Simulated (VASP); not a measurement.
# Ga32HO48 (a cell with a defect) in VASP: single point with PBE

Aim: the single point of Ga32HO48 (a cell with a defect) with PBE.

Everything below comes from runs of VASP 6.6.1. Logs are shortened: lines on timing, memory, paths and dates and some standing lists are left out, and cuts for length are marked.

## 1. The cell of the first run

The cell holds a defect, 81 atoms: a = 10.798 Å, b = 10.798 Å, c = 10.798 Å, α = 55.86°, β = 55.86°, γ = 55.86°.

## 2. Single point, PBE

The input, INCAR:

```
PREC     = Accurate       # precision mode
ENCUT    = 520            # plane-wave cutoff, eV
EDIFF    = 1E-6           # SCF threshold, eV
ISMEAR   = -1             # smearing method
SIGMA    = 0.01           # smearing width, eV
LREAL    = Auto         
LASPH    = True           # aspherical terms in the spheres
NELM     = 60             # most SCF steps
ALGO     = Normal         # electronic algorithm
ISIF     = 2              # what is computed and relaxed
LWAVE    = False          # write WAVECAR
LCHARG   = False          # write CHGCAR
GGA      = PE             # functional
NBANDS   = 398            # bands
NELECT   = 706.0
```

The input, KPOINTS:

```
Automatic mesh
0
Gamma
  1 1 1
```

The input, POSCAR:

```
Ga32HO48
1.0
    5.0579508900      2.9202093400      9.0826160100
   -5.0579508900      2.9202093400      9.0826160100
    0.0000000000     -5.8404185800      9.0826160400
Ga O H
32 48 1
Direct
    0.4260301405      0.4262976401      0.4266561569
    0.3185319331      0.3185651481      0.3193799933
    0.0734115032      0.0734553945      0.0740251885
    0.1808216004      0.1809174890      0.1817254796
    0.4292496746      0.4279147466      0.9252354903
    0.3222269887      0.3211573856      0.8211146159
    0.0700914985      0.0717162671      0.5756204484
    0.1770512610      0.1783027559      0.6799418680
    0.4278324633      0.9245067202      0.4300490590
    0.3210263558      0.8203953799      0.3229902768
    0.0715215426      0.5750446205      0.0709063130
    0.1783137176      0.6791888853      0.1778728863
    0.4279475374      0.9279812576      0.9287733160
    0.3219646262      0.8223510584      0.8225364817
    0.0715729236      0.5716036782      0.5720347393
    0.1773407554      0.6771409818      0.6785456377
    0.9244508303      0.4293291783      0.4285840118
    0.8201334704      0.3224647396      0.3218651093
    0.5749060855      0.0702718857      0.0722918625
    0.6791167991      0.1771629337      0.1790714242
    0.9281279161      0.4278484442      0.9287178235
    0.8216407089      0.3222198851      0.8230671012
    0.5712971080      0.0716404179      0.5722122691
    0.6776248823      0.1775211733      0.6778292419
    0.9277876776      0.9282499202      0.4285225955
    0.8223433570      0.8217207729      0.3226272915
    0.5715144487      0.5713254393      0.0722264525
    0.6770062372      0.6778747707      0.1781627737
    0.9278258731      0.9279992635      0.9283774482
    0.8221195678      0.8221316280      0.8228228223
    0.5715939375      0.5716619493      0.5722523947
    0.6773139003      0.6774732534      0.6779887513
    0.3822902220      0.2216690500      0.0178565125
    0.2215395428      0.0171990851      0.3830189122
    0.0170538169      0.3823740899      0.2224508545
    0.1170872469      0.2777712902      0.4830430473
    0.4822195811      0.1172227593      0.2785062575
    0.2777862816      0.4824652163      0.1178173303
    0.3745743380      0.2218895815      0.5255845050
    0.2227596971      0.0278608099      0.8760311055
    0.0258664139      0.3752709531      0.7259108278
    0.1248328484      0.2775454818      0.9752383121
    0.4734644309      0.1243530934      0.7749058147
    0.2767128097      0.4715254960      0.6248849186
    0.3752006431      0.7252542594      0.0266815952
    0.2219443861      0.5248864338      0.3753288066
    0.0279052158      0.8753228940      0.2232990914
    0.1241691048      0.7743660069      0.4742959066
    0.4714869209      0.6242586691      0.2773838012
    0.2775262836      0.9745771401      0.1255612252
    0.3750212520      0.7205710681      0.5284193048
    0.2228224758      0.5265891658      0.8751579712
    0.0265630607      0.8739429767      0.7243285876
    0.1242746661      0.7790570220      0.9723857211
    0.4726731743      0.6257454395      0.7764697398
    0.2764368589      0.9728876700      0.6257428484
    0.8752961707      0.2228730706      0.0286279268
    0.7251694324      0.0259485271      0.3758584510
    0.5250717625      0.3746525479      0.2225565371
    0.6240572376      0.2769168565      0.4722264213
    0.9745010487      0.1248285048      0.2783165980
    0.7742493768      0.4736228912      0.1249470808
    0.8743647172      0.2230414695      0.5272128622
    0.7237115927      0.0267977482      0.8744863604
    0.5277063065      0.3751427453      0.7212187236
    0.6250024926      0.2766989921      0.9735917075
    0.9717916987      0.1244633847      0.7797368068
    0.7757433730      0.4727785888      0.6263264257
    0.8737846546      0.7237088598      0.0274361296
    0.7202949925      0.5278941525      0.3757789907
    0.5264458745      0.8745032278      0.2236922980
    0.6256623482      0.7758915648      0.4734622681
    0.9728638171      0.6249867739      0.2773962512
    0.7789205912      0.9718799578      0.1250006494
    0.8744845956      0.7225323491      0.5274390450
    0.7224424657      0.5268731489      0.8750672672
    0.5267152539      0.8744869184      0.7231638646
    0.6250231734      0.7771288416      0.9733837279
    0.9726979662      0.6250625229      0.7777656757
    0.7769499906      0.9729222374      0.6256010891
    0.2499326124      0.2500808937      0.2499413511
```

Potentials or basis: VASP PAW PBE potentials, release 64 (Ga_d, O, H).

Launch:

```
cat potpaw_PBE.64/Ga_d/POTCAR potpaw_PBE.64/O/POTCAR potpaw_PBE.64/H/POTCAR > POTCAR
mpirun -np 1 vasp_gam > vasp.out
```

OUTCAR:

```text
PREC = Accurate
   ENCUT = 520
   EDIFF = 1E-6
   ISMEAR = -1
   LREAL = Auto
   LASPH = True
   NELM = 60
   ISIF = 2
   GGA = PE
   NELECT = 706.0

 ion  position               nearest neighbor table
   1  0.426  0.426  0.427-  49 1.96  60 1.96  44 1.96  46 2.09  59 2.09  39 2.09
   2  0.319  0.319  0.319-  81 1.88  37 1.98  36 1.98  38 1.99  39 2.15  46 2.15  59 2.15
   3  0.073  0.073  0.074-  40 1.96  57 1.96  47 1.96  42 2.09  50 2.09  61 2.09
   4  0.181  0.181  0.182-  81 1.88  34 1.98  35 1.98  33 1.98  61 2.15  50 2.15  42 2.15
   5  0.429  0.428  0.925-  55 1.95  66 1.95  38 1.96  65 2.10  33 2.10  52 2.11   6 2.89
   6  0.322  0.321  0.821-  44 1.94  42 1.95  43 1.95  33 2.07  65 2.12  52 2.12   5 2.89
   7  0.070  0.072  0.576-  53 1.95  63 1.95  34 1.96  36 2.10  67 2.10  56 2.11   8 2.89
   8  0.177  0.178  0.680-  40 1.94  39 1.95  41 1.95  36 2.07  67 2.12  56 2.12   7 2.89
   9  0.428  0.925  0.430-  72 1.95  56 1.95  37 1.96  51 2.10  34 2.10  71 2.11  10 2.89
[... 69 lines left out ...]
  79  0.973  0.625  0.778-  21 1.95  30 1.95  16 2.10  15 2.12
  80  0.777  0.973  0.626-  25 1.95  30 1.95  24 2.10  23 2.12
  81  0.250  0.250  0.250-   4 1.88   2 1.88

  LATTYP: Found a trigonal (rhomboedric) cell.
 ALAT       =    10.7983518826
 COS(alpha) =     0.5612023825

  Lattice vectors:

 A1 = (   5.0579508900,   2.9202093400,   9.0826160100)
 A2 = (  -5.0579508900,   2.9202093400,   9.0826160100)
 A3 = (   0.0000000000,  -5.8404185800,   9.0826160400)

Analysis of symmetry for initial positions (statically):
=====================================================================
 Subroutine PRICEL returns:
 Original cell was already a primitive cell.

 Routine SETGRP: Setting up the symmetry group for a
 trigonal (rhombohedral) supercell.

 Subroutine GETGRP returns: Found  1 space group operations
 (whereof  1 operations were pure point group operations)
 out of a pool of 12 trial point group operations.

The static configuration has the point symmetry C_1 .

Analysis of symmetry for dynamics (positions and initial velocities):
=====================================================================
 Subroutine PRICEL returns:
 Original cell was already a primitive cell.

 Routine SETGRP: Setting up the symmetry group for a
 trigonal (rhombohedral) supercell.

 Subroutine GETGRP returns: Found  1 space group operations
 (whereof  1 operations were pure point group operations)
 out of a pool of 12 trial point group operations.
[... 238 lines left out ...]
   NSW    =      0    number of steps for IOM
   IBRION =     -1    ionic relax: 0-MD 1-quasi-New 2-CG
   NFREE  =      0    steps in history (QN), initial steepest desc. (CG)
   ISIF   =      2    stress and relaxation
   ISYM   =      2    0-nonsym 1-usesym 2-fastsym
   POTIM  = 0.5000    time-step for ionic-motion
   TEBEG  =    0.0;   TEEND  =   0.0 temperature during run
   PSTRESS=    0.0 pullay stress
   NELECT =     706.0000    total number of electrons
   NUPDOWN=      -1.0000    fix difference up-down
   EMIN   =  10.00;   EMAX   =-10.00  energy-range for DOS
   EFERMI =   0.00;   METHOD = LEGACY
   ISMEAR =    -1;   SIGMA  =   0.01  broadening in eV -4-tet -1-fermi 0-gaus
   EFERMI_NEDOS =   21; number of points for ismear=-14 and -15
   IALGO  =     38    algorithm
   IMIX   =      4    mixing-type and parameters
     AMIX     =   0.40;   BMIX     =  1.00
     AMIX_MAG =   1.60;   BMIX_MAG =  1.00
  volume/ion in A,a.u.               =       9.94        67.06
  Fermi-wavevector in a.u.,A,eV,Ry     =   1.567086  2.961363 33.412619  2.455758
  Thomas-Fermi vector in A             =   2.669318
   LORBIT       =      0    0 simple, 1 ext, 2 COOP (PROOUT), +10 PAW based schemes
   GGA     = PE    functional components
   LHFCALC =     F    Hartree Fock is set to
   AEXX    =    0.0000 exact exchange contribution
   IVDW    =     0    specifies the selected vdW correction
   LEPSILON=     F    determine dielectric tensor
   LRPA    =     F    only Hartree local field effects (RPA)
 non-spin polarized calculation
  energy-cutoff  :      520.00
  volume of cell :      804.92
 maximum number of plane-waves:     10826
   NGX = 41   NGY = 41   NGZ = 41

 number of electron     706.0000083 magnetization

 Free energy of the ion-electron system (eV)
  ---------------------------------------------------
  ext. energy  EPLUGINS =         0.00000000
  ---------------------------------------------------
  free energy    TOTEN  =      -468.42158892 eV

  energy without entropy =     -468.42158892  energy(sigma->0) =     -468.42158892

 E-fermi :   6.1907     XC(G=0): -12.0027

 val. band max:        5.9496479539   @ k =   0.0000   0.0000   0.0000
 cond. band min:       7.0021597261   @ k =   0.0000   0.0000   0.0000
 fundamental gap:      1.0525117722
 Fermi energy:         6.1907069690

 k-point     1 :       0.0000    0.0000    0.0000
  band No.  band energies     occupation
      1     -14.5575      2.00000
      2     -13.7275      2.00000
      3     -13.7253      2.00000
      4     -13.7159      2.00000
      5     -13.7154      2.00000
      6     -13.6955      2.00000
[... 357 lines left out ...]
    364      10.2410      0.00000
    365      10.2781      0.00000
 [bands above 365 left out]

------------------------ aborting loop because EDIFF is reached ----------------------------------------

  FORCE on cell =-STRESS in cart. coord.  units (eV):
  Direction    XX          YY          ZZ          XY          YZ          ZX
  --------------------------------------------------------------------------------------
  -------------------------------------------------------------------------------------
  Total       27.7928334     27.7829064     17.5845202     -0.0011608     -0.0055465     -0.0013729
  in kB       55.3213300     55.3015705     35.0017945     -0.0023106     -0.0110402     -0.0027327
  external PRESSURE =      48.5415650 kB  Pullay stress =       0.0000000 kB

 VOLUME and BASIS-vectors are now :
 -----------------------------------------------------------------------------
  energy-cutoff  :      520.00
  volume of cell :      804.92
      direct lattice vectors                 reciprocal lattice vectors
     5.057950890  2.920209340  9.082616010     0.098854262  0.057073535  0.036700146
    -5.057950890  2.920209340  9.082616010    -0.098854262  0.057073535  0.036700146
     0.000000000 -5.840418580  9.082616040     0.000000000 -0.114147069  0.036700146

 POSITION                                       TOTAL-FORCE (eV/Angst)
 -----------------------------------------------------------------------------------
     -0.00135     -0.00288     11.61652         0.010006     -0.013594     -0.000077
     -0.00017     -0.00486      8.68731        -0.002745     -0.000788      0.000033
     -0.00022     -0.00346      2.00628         0.002510     -0.007679     -0.000571
     -0.00048     -0.00500      4.93608        -0.002589     -0.000866     -0.007141
      0.00675     -2.90066     16.18885        -0.004834      0.005789      0.009016
      0.00541     -2.91684     13.30148        -0.003913      0.012612     -0.012236
[... 73 lines left out ...]
     -0.99122      1.45622     21.57551         0.007399     -0.011102     -0.003093
     -0.00075      0.00038      6.81155        -0.001013     -0.006354      0.000212
 -----------------------------------------------------------------------------------
    total drift:                                0.002342     -0.014904     -0.003639

  FREE ENERGIE OF THE ION-ELECTRON SYSTEM (eV)
  ---------------------------------------------------
  free  energy   TOTEN  =      -468.4215889219 eV

  energy  without entropy=     -468.4215889219  energy(sigma->0) =     -468.42158892
```

Wall time 17 min (1 thread of Intel Xeon 8481C, shared host); peak memory 1 GiB.

What came out:

| Quantity | Value |
| --- | --- |
| Free energy | -468.4216 eV |
| Largest force | 0.027 eV/Å |

Forces in eV/Å, atoms in the order of the input:
```
Ga   0.010 -0.014  0.000
Ga  -0.003 -0.001  0.000
Ga   0.003 -0.008 -0.001
Ga  -0.003 -0.001 -0.007
Ga  -0.005  0.006  0.009
Ga  -0.004  0.013 -0.012
Ga   0.005  0.005 -0.011
Ga   0.003  0.004  0.010
Ga  -0.007  0.002  0.005
Ga   0.004 -0.005 -0.003
Ga   0.003 -0.003 -0.009
Ga  -0.002 -0.001  0.008
Ga   0.001 -0.004  0.017
Ga  -0.006  0.009 -0.017
Ga  -0.003 -0.005 -0.016
Ga   0.004  0.012  0.009
Ga   0.009 -0.006  0.007
Ga   0.015 -0.001 -0.010
Ga   0.004 -0.003 -0.009
Ga   0.003  0.014  0.009
Ga  -0.010  0.012  0.019
Ga   0.009  0.000 -0.015
Ga   0.000  0.001 -0.019
Ga   0.005  0.008  0.012
Ga   0.012 -0.006  0.023
Ga  -0.001  0.003 -0.004
Ga   0.000  0.010 -0.007
Ga  -0.001  0.004  0.005
Ga   0.000 -0.010  0.024
Ga  -0.009  0.007 -0.016
Ga  -0.007 -0.011 -0.014
Ga   0.003  0.003  0.008
O    0.000  0.003 -0.004
O   -0.002  0.000  0.001
O    0.000  0.007 -0.006
O   -0.002  0.008  0.007
O    0.005 -0.002  0.006
O    0.003 -0.004  0.004
O   -0.002  0.001  0.005
O   -0.003  0.005 -0.005
O    0.004  0.003  0.003
O    0.001 -0.004  0.003
O    0.000 -0.003  0.004
O   -0.004  0.001  0.008
O   -0.001  0.000 -0.006
O   -0.005  0.002  0.001
O   -0.005 -0.004  0.002
O    0.002  0.002 -0.010
O   -0.004  0.004  0.007
O   -0.002  0.007 -0.006
O    0.006 -0.004 -0.001
O    0.008 -0.006  0.001
O    0.003 -0.002  0.003
O    0.001 -0.005  0.003
O    0.004  0.000  0.004
O    0.000 -0.001  0.014
O   -0.001 -0.007 -0.012
O   -0.003 -0.004  0.005
O   -0.006 -0.010 -0.005
O    0.002 -0.005  0.000
O   -0.012  0.011  0.002
O   -0.002  0.000 -0.002
O   -0.003 -0.003 -0.006
O   -0.004 -0.002 -0.006
O   -0.005  0.000 -0.002
O    0.002 -0.010  0.000
O   -0.007 -0.001 -0.007
O   -0.007 -0.001  0.009
O   -0.005 -0.001 -0.001
O    0.009  0.001  0.003
O   -0.005  0.006  0.000
O    0.001 -0.003 -0.004
O    0.002  0.014  0.002
O    0.007  0.001  0.000
O    0.000 -0.004 -0.002
O   -0.004 -0.004  0.005
O   -0.003  0.007  0.007
O   -0.002 -0.001 -0.008
O    0.004 -0.007 -0.009
O    0.007 -0.011 -0.003
H   -0.001 -0.006  0.000
```

Caveat: the k points lie up to 0.75 Å⁻¹ apart; the cell carries a net charge on a neutralising background, which shifts energy and pressure; the cell is charged against a uniform background, so pressure and absolute levels hang on convention.
